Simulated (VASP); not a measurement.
Set up this calculation in VASP 6.6.1, as the native input.

```yaml
Task: single point
Functional: PBE
Potentials_or_basis: VASP PAW PBE potentials, release 64 (Zn, F)
Cutoff: 520 eV
k_mesh: 10 × 10 × 18
Occupations: gaussian, width 0.1 eV
Spin: no spin polarisation
Dipole_correction: no
Further_INCAR_settings: ALGO = Normal; EDIFF = 1e-06; NBANDS = 30
```

The structure of Zn3F lies in POSCAR:

```
Zn3F
1.0
    4.8895801977      0.0000000000      0.0000000000
    0.0000000000      4.8895801977      0.0000000000
    0.0000000000      0.0000000000      2.6378871245
Zn F
3 1
Direct
    0.0000000000      0.0000000000      0.5000000000
    0.0000000000      0.5000000000      0.5000000000
    0.5000000000      0.0000000000      0.5000000000
    0.5000000000      0.5000000000      0.0000000000
```

The cell was generated, and may not be a known phase.

One way to write it, as run:

INCAR

```
PREC = Accurate ; ENCUT = 520
EDIFF = 1E-6 ; ISMEAR = 0
SIGMA = 0.1 ; LREAL = False
LASPH = True ; NELM = 80
ALGO = Normal ; ISIF = 2
LWAVE = False ; LCHARG = False
GGA = PE ; NBANDS = 30
```

KPOINTS

```
regular mesh
0
Gamma
  10 10 18
```

Potentials or basis: VASP PAW PBE potentials, release 64 (Zn, F).

The run is started by

```sh
$ cat potpaw_PBE.64/Zn/POTCAR potpaw_PBE.64/F/POTCAR > POTCAR
$ mpirun -np 1 vasp_std > vasp.out
```

Results of the run:

* Pressure: 0.2 GPa
* Band gap on the k mesh: zero (an odd number of electrons rules out a gap without spin polarisation)

Wall time 110 s on 1 thread of Intel(R) Xeon(R) 6975P-C (Granite Rapids) (shared host), peak memory 0.4 GiB.
